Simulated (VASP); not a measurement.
# Pd (Fm-3m) in VASP: further runs, part 3 of 3

VASP 6.6.1. Earlier steps stand in the parts before.

## (5) Electric field gradients, PBEsol

This run uses another cell than the first one, of 14.56 Å³/atom.

The input, INCAR:

```
PREC = Accurate
ENCUT = 400
EDIFF = 1E-8
ISMEAR = -1
SIGMA = 0.05
LREAL = F
LASPH = T
NELM = 120
ALGO = Normal
ISIF = 2
LWAVE = F
LCHARG = F
GGA = PS
LEFG = T
NBANDS = 50
GGA_COMPAT = F
```

The input, KPOINTS:

```
regular mesh
0
Gamma
  8 8 8
```

The input, POSCAR:

```
Pd
1.0
    0.0000000000      3.8765630734      3.8765630734
    3.8765630734      0.0000000000      3.8765630734
    3.8765630734      3.8765630734      0.0000000000
Pd
8
Direct
    0.0000000000      0.0000000000      0.0000000000
    0.0000000000      0.0000000000      0.5000000000
    0.0000000000      0.5000000000      0.0000000000
    0.0000000000      0.5000000000      0.5000000000
    0.5000000000      0.0000000000      0.0000000000
    0.5000000000      0.0000000000      0.5000000000
    0.5000000000      0.5000000000      0.0000000000
    0.5000000000      0.5000000000      0.5000000000
```

Potentials or basis: VASP PAW PBE potentials, release 64 (Pd).

Started as:

```sh
> cat potpaw_PBE.64/Pd/POTCAR > POTCAR
> mpirun -np 1 vasp_std > vasp.out
```

OUTCAR:

```text
PREC = Accurate
   ENCUT = 400
   EDIFF = 1E-8
   ISMEAR = -1
   LREAL = F
   LASPH = T
   NELM = 120
   ISIF = 2
   GGA = PS

 ion  position               nearest neighbor table
   1  0.000  0.000  0.000-   2 2.74   3 2.74   5 2.74   2 2.74   4 2.74   6 2.74   3 2.74   4 2.74
                             7 2.74   5 2.74   6 2.74   7 2.74
   2  0.000  0.000  0.500-   1 2.74   4 2.74   6 2.74   1 2.74   3 2.74   5 2.74   3 2.74   4 2.74
                             8 2.74   5 2.74   6 2.74   8 2.74
   3  0.000  0.500  0.000-   1 2.74   4 2.74   7 2.74   2 2.74   4 2.74   8 2.74   1 2.74   2 2.74
                             5 2.74   5 2.74   7 2.74   8 2.74
   4  0.000  0.500  0.500-   2 2.74   3 2.74   8 2.74   1 2.74   3 2.74   7 2.74   1 2.74   2 2.74
                             6 2.74   6 2.74   7 2.74   8 2.74
   5  0.500  0.000  0.000-   1 2.74   6 2.74   7 2.74   2 2.74   6 2.74   8 2.74   3 2.74   7 2.74
                             8 2.74   1 2.74   2 2.74   3 2.74
   6  0.500  0.000  0.500-   2 2.74   5 2.74   8 2.74   1 2.74   5 2.74   7 2.74   4 2.74   7 2.74
                             8 2.74   1 2.74   2 2.74   4 2.74
   7  0.500  0.500  0.000-   3 2.74   5 2.74   8 2.74   4 2.74   6 2.74   8 2.74   1 2.74   5 2.74
                             6 2.74   1 2.74   3 2.74   4 2.74
   8  0.500  0.500  0.500-   4 2.74   6 2.74   7 2.74   3 2.74   5 2.74   7 2.74   2 2.74   5 2.74
                             6 2.74   2 2.74   3 2.74   4 2.74
[... 6 lines left out ...]
 A1 = (   0.0000000000,   3.8765630734,   3.8765630734)
 A2 = (   3.8765630734,   0.0000000000,   3.8765630734)
 A3 = (   3.8765630734,   3.8765630734,   0.0000000000)

Analysis of symmetry for initial positions (statically):
=====================================================================
 Subroutine PRICEL returns following result:

  LATTYP: Found a face centered cubic cell.
 ALAT       =     3.8765630734

  Lattice vectors:

 A1 = (   0.0000000000,   1.9382815367,   1.9382815367)
 A2 = (   1.9382815367,   0.0000000000,   1.9382815367)
 A3 = (   1.9382815367,   1.9382815367,   0.0000000000)

[... 1477 lines left out ...]

 POSITION                                       TOTAL-FORCE (eV/Angst)
 -----------------------------------------------------------------------------------
      0.00000      0.00000      0.00000         0.000000      0.000000      0.000000
      1.93828      1.93828      0.00000        -0.000000      0.000000     -0.000000
      1.93828      0.00000      1.93828         0.000000     -0.000000     -0.000000
      3.87656      1.93828      1.93828         0.000000      0.000000     -0.000000
      0.00000      1.93828      1.93828        -0.000000     -0.000000      0.000000
      1.93828      3.87656      1.93828         0.000000     -0.000000      0.000000
      1.93828      1.93828      3.87656        -0.000000     -0.000000      0.000000
      3.87656      3.87656      3.87656        -0.000000      0.000000     -0.000000
 -----------------------------------------------------------------------------------
    total drift:                                0.000000      0.000000      0.000000

  FREE ENERGIE OF THE ION-ELECTRON SYSTEM (eV)
  ---------------------------------------------------
  free  energy   TOTEN  =       -47.7495098471 eV

  energy  without entropy=      -47.6053857047  energy(sigma->0) =      -47.67744778

 Electric field gradients (V/A^2)
---------------------------------------------------------------------
 ion       V_xx      V_yy      V_zz      V_xy      V_xz      V_yz
---------------------------------------------------------------------
   1      -0.000    -0.000    -0.000     0.001     0.001     0.001
   2      -0.000    -0.000    -0.000     0.001     0.001     0.001
   3      -0.000    -0.000     0.000     0.001     0.001     0.001
   4      -0.000    -0.000    -0.000     0.001     0.001     0.001
   5      -0.000    -0.000    -0.000     0.001     0.001     0.001
   6      -0.000    -0.000    -0.000     0.001     0.001     0.001
   7      -0.000    -0.000     0.000     0.001     0.001     0.001
   8      -0.000    -0.000     0.000     0.001     0.001     0.001
---------------------------------------------------------------------

 Electric field gradients after diagonalization (V/A^2)
 (convention: |V_zz| > |V_xx| > |V_yy|)
----------------------------------------------------------------------
 ion       V_xx      V_yy      V_zz     asymmetry (V_yy - V_xx)/ V_zz
----------------------------------------------------------------------
   1      -0.001    -0.001     0.001       0.000
   2      -0.001    -0.001     0.001       0.000
   3      -0.001    -0.001     0.001       0.000
   4      -0.001    -0.001     0.001       0.000
   5      -0.001    -0.001     0.001       0.000
   6      -0.001    -0.001     0.001       0.000
   7      -0.001    -0.001     0.001       0.000
   8      -0.001    -0.001     0.001       0.000
----------------------------------------------------------------------

           NMR quadrupolar parameters

 Cq : quadrupolar parameter    Cq=e*Q*V_zz/h
 eta: asymmetry parameters     (V_yy - V_xx)/ V_zz
 Q  : nuclear electric quadrupole moment in mb (millibarn)
----------------------------------------------------------------------
 ion       Cq(MHz)       eta       Q (mb)
----------------------------------------------------------------------
   1       0.000       0.000       1.000
   2       0.000       0.000       1.000
   3       0.000       0.000       1.000
   4       0.000       0.000       1.000
   5       0.000       0.000       1.000
   6       0.000       0.000       1.000
   7       0.000       0.000       1.000
   8       0.000       0.000       1.000
----------------------------------------------------------------------
```

OSZICAR:

```text
N       E                     dE             d eps       ncg     rms          rms(c)
DAV:   1     0.475071210543E+03    0.47507E+03   -0.34250E+04  2900   0.128E+03
DAV:   2    -0.349430199791E+02   -0.51001E+03   -0.48258E+03  3122   0.324E+02
DAV:   3    -0.506613065166E+02   -0.15718E+02   -0.14964E+02  3122   0.592E+01
DAV:   4    -0.508338996976E+02   -0.17259E+00   -0.17233E+00  3042   0.613E+00
DAV:   5    -0.508365980321E+02   -0.26983E-02   -0.26978E-02  3114   0.803E-01    0.245E+01
DAV:   6    -0.478842408540E+02    0.29524E+01   -0.94850E+00  2934   0.177E+01    0.108E+01
DAV:   7    -0.477822909747E+02    0.10195E+00   -0.96061E-02  3032   0.132E+00    0.545E+00
DAV:   8    -0.477495167015E+02    0.32774E-01   -0.86894E-03  2958   0.469E-01    0.277E-01
DAV:   9    -0.477494765350E+02    0.40166E-04   -0.23100E-04  3056   0.712E-02    0.434E-02
DAV:  10    -0.477495110041E+02   -0.34469E-04   -0.29437E-05  2976   0.292E-02    0.634E-03
DAV:  11    -0.477495097357E+02    0.12684E-05   -0.16274E-06  3062   0.704E-03    0.138E-03
DAV:  12    -0.477495099351E+02   -0.19936E-06   -0.34858E-08  2624   0.783E-04    0.855E-04
DAV:  13    -0.477495098309E+02    0.10420E-06   -0.19235E-09  1522   0.226E-04    0.647E-05
DAV:  14    -0.477495098444E+02   -0.13561E-07   -0.38898E-10  1498   0.953E-05    0.216E-05
DAV:  15    -0.477495098471E+02   -0.26830E-08   -0.92507E-11  1496   0.439E-05
   1 F= -.47749510E+02 E0= -.47677448E+02  d E =-.144124E+00
```

stdout:

```text
POSCAR found type information on POSCAR Pd
 POSCAR found :  1 types and       8 ions
 scaLAPACK will be used
 -----------------------------------------------------------------------------
|                                                                             |
|                                                                             |
|     You enforced a specific xc type in the INCAR file but a different       |
|     I HOPE YOU KNOW WHAT YOU ARE DOING!                                     |
|                                                                             |
 -----------------------------------------------------------------------------

 LDA part: xc-table for (Slater+PW92), standard interpolation
 POSCAR, INCAR and KPOINTS ok, starting setup
 FFT: planning ... GRIDC
 FFT: planning ... GRID_SOFT
 FFT: planning ... GRID
 WAVECAR not read
 entering main loop
ion   1

ion   2

ion   3

ion   4

ion   5

ion   6

ion   7

ion   8
```

Wall time 68 s (1 thread of Intel Xeon 8481C, shared host); peak memory 0.23 GiB.

Results:

```
Free energy                             : -47.7495 eV
Pressure                                : -0.7 GPa
Band gap on the k mesh                  : zero (bands 40 and 41 overlap by 0.57 eV)
Largest electric field gradient by atom : under 0.05 V/Å² on every atom
```

Caveat: the PAW data sets were made with another functional, which shifts forces and pressure a little.

## (6) The runs side by side

| cell | k mesh | gap on the mesh (eV) | pressure (GPa) |
| --- | --- | --- | --- |
| a = 5.506 Å, angles 60.0°, 8 atoms, atomic positions A | 3 × 3 × 3 | none | -4.7 |
| a = 2.753 Å, angles 60.0°, 1 atom, atomic positions B | 14 × 14 × 14 | none | -3.1 |
| a = 5.482 Å, angles 60.0°, 8 atoms, atomic positions A | 8 × 8 × 8 | none | -0.7 |

Alike in all rows: task electric field gradients; level PBEsol; potentials or basis VASP PAW PBE potentials, release 64 (Pd); no spin polarisation; cutoff (eV) 400; smearing fermi-dirac 0.05 eV.

Caveats: some runs use coarse meshes; the PAW data sets were made with another functional, which shifts forces and pressure a little; the cell stands under tension (at least some runs).

Absolute energies hang on the potentials; compare differences alone.
